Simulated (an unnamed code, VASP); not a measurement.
# Hf4C in VASP and in the unnamed code

File INCAR:

```
PREC = Accurate
ENCUT = 600
EDIFF = 1E-7
ISMEAR = 0
SIGMA = 0.1
LREAL = False
LASPH = True
NELM = 100
ALGO = Normal
ISIF = 3
LWAVE = False
LCHARG = False
GGA = PE
IBRION = 2
NSW = 90
EDIFFG = -0.04
```

The input KPOINTS:

```
Automatic mesh
0
Gamma
  4 4 4
```

Contents of POSCAR:

```
Hf4C
1.0
   -3.0625374200      3.0625374200      3.0625374200
    3.0625374200     -3.0625374200      3.0625374200
    3.0625374200      3.0625374200     -3.0625374200
Hf C
4 1
Direct
    0.3495999900      0.3495999900      0.3495999900
    0.6504000100      0.0000000000      0.0000000000
    0.0000000000      0.0000000000      0.6504000100
    0.0000000000      0.6504000100      0.0000000000
    0.0000000000      0.0000000000      0.0000000000
```

Input for the unnamed code:

```yaml
crystal:
  lattice:
    - [-3.06253742, 3.06253742, 3.06253742]
    - [3.06253742, -3.06253742, 3.06253742]
    - [3.06253742, 3.06253742, -3.06253742]
  atoms:
    - { symbol: Hf, position: [0.34959999, 0.34959999, 0.34959999] }
    - { symbol: Hf, position: [0.65040001, 0.0, 0.0] }
    - { symbol: Hf, position: [0.0, 0.0, 0.65040001] }
    - { symbol: Hf, position: [0.0, 0.65040001, 0.0] }
    - { symbol: C, position: [0.0, 0.0, 0.0] }
basis:
  ecutwfc: 420
kpoints:
  mp_grid: { grid: [4, 4, 4] }
hamiltonian:
  xc: pbe
scf:
  occupations: { method: gaussian, width: 0.1 }
  lower_state_search: "off"
output:
  forces: true
  stress: true
  eigenvalues: true
relax:
  adjacent_minimum: "off"
  f_tol: 0.04
  max_steps: 70
  cell: { stress_tol: 0.4 }
```

Change from the starting cell: species swapped into the GeF4 type (I-43m, No. 217).

Alike in both runs: task relaxation of cell and atoms; functional PBE; k mesh 4 × 4 × 4; occupations gaussian, width 0.1 eV; no spin polarisation.

```csv
,VASP,unnamed code
version,VASP 6.6.1,unnamed code
potentials or method,"VASP PAW PBE potentials, release 64 (Hf_pv, C), cutoff 600 eV","scalar-relativistic, plane waves, PAW"
valence electrons in the cell,44,108
```

```csv
,VASP,unnamed code,unnamed code less VASP
"gap on the k mesh at the Fermi level, each at its own relaxed structure (eV)",none,none,-
relaxed volume (Å³/atom),19.08,19.14,+0.063
relaxed length of the cell vector where the two differ most in proportion (Å),4.985,4.991,+0.0055
```

A gap of «none» marks a metal or a gap that the smearing closes. VASP's potentials hold 44 valence electrons a cell and the unnamed code's 108, so a difference there can come from the potentials and not from the codes.

The k mesh is coarse, so the values compare programs but aren't converged. Spin-orbit coupling is off throughout. Noted on VASP's run: the volume moved by over 15 %.

Cost of the runs:

- unnamed code: 153 s of wall time on 1 thread of an Intel Xeon at 2.5 GHz (Skylake/Cascade Lake), started by `dft run input.yaml --threads 1 --pin off --max-ram 2560MiB --backend cpu --events-out ev --progress --plain --runs-dir out`.

Each time is that of a single run on a shared host, so it is rough. The unnamed code's time covers its whole relaxation, of 9 steps. The unnamed code was a development build.
